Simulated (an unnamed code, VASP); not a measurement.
Zn7CdTe8: VASP beside the unnamed code

```
Zn Cd Te
1.0
    -6.11250    6.11250    0.00000
    -6.11250    0.00000    6.11250
     0.00000    6.11250    6.11250
Zn Cd Te
7 1 8
Direct
  0.00000 0.00000 0.00000
  0.50000 0.00000 0.00000
  0.00000 0.50000 0.00000
  0.00000 0.00000 0.50000
  0.50000 0.50000 0.00000
  0.50000 0.00000 0.50000
  0.00000 0.50000 0.50000
  0.50000 0.50000 0.50000
  0.87500 0.87500 0.37500
  0.37500 0.87500 0.37500
  0.87500 0.37500 0.37500
  0.87500 0.87500 0.87500
  0.37500 0.37500 0.37500
  0.37500 0.87500 0.87500
  0.87500 0.37500 0.87500
  0.37500 0.37500 0.87500
```

Alike in both runs: task single point; functional PBEsol; k mesh 4 × 4 × 4; occupations gaussian, width 0.1 eV; no spin polarisation.

|  | VASP | unnamed code |
| --- | --- | --- |
| version | VASP 6.6.1 | unnamed code |
| potentials or method | VASP PAW PBE potentials, release 64 (Zn, Cd, Te) | scalar-relativistic, plane waves, PAW |
| plane-wave cutoff (eV) | 500 | 420 |
| valence electrons in the cell | 144 | 232 |

VASP gave:

- gap on the k mesh at the Fermi level (eV): 1.12
- least direct gap on the mesh (eV): 1.12
- pressure (GPa): 0.6

Question: What did the unnamed code give for the same quantities?

Answer: gap on the k mesh at the Fermi level (eV): 1.12; least direct gap on the mesh (eV): 1.12; pressure (GPa): 0.5.

VASP's potentials were made for PBE, not for PBEsol. With one functional, cell and mesh, what is left measures potentials, basis and numerics. VASP's potentials hold 144 valence electrons a cell and the unnamed code's 232, so a difference there can come from the potentials and not from the codes.

Spin-orbit coupling is off throughout.

Run times:

|  | VASP | unnamed code |
| --- | --- | --- |
| wall time | not given | 11 s |
| run on | 1 core | 4 threads |
| processor | virtual AMD Turin | Intel Xeon Platinum 8259CL (Skylake/Cascade Lake) |
| launch command | `mpirun -np 1 vasp_std > vasp.out` | `dft run input.yaml --threads 4 --pin off --max-ram 10240MiB --backend cpu --events-out ev --progress --plain --runs-dir out` |

Each time is that of a single run on a shared host, so it is rough. A time includes anything else that the run computed. The unnamed code was a development build. These times show the scale of the cost.
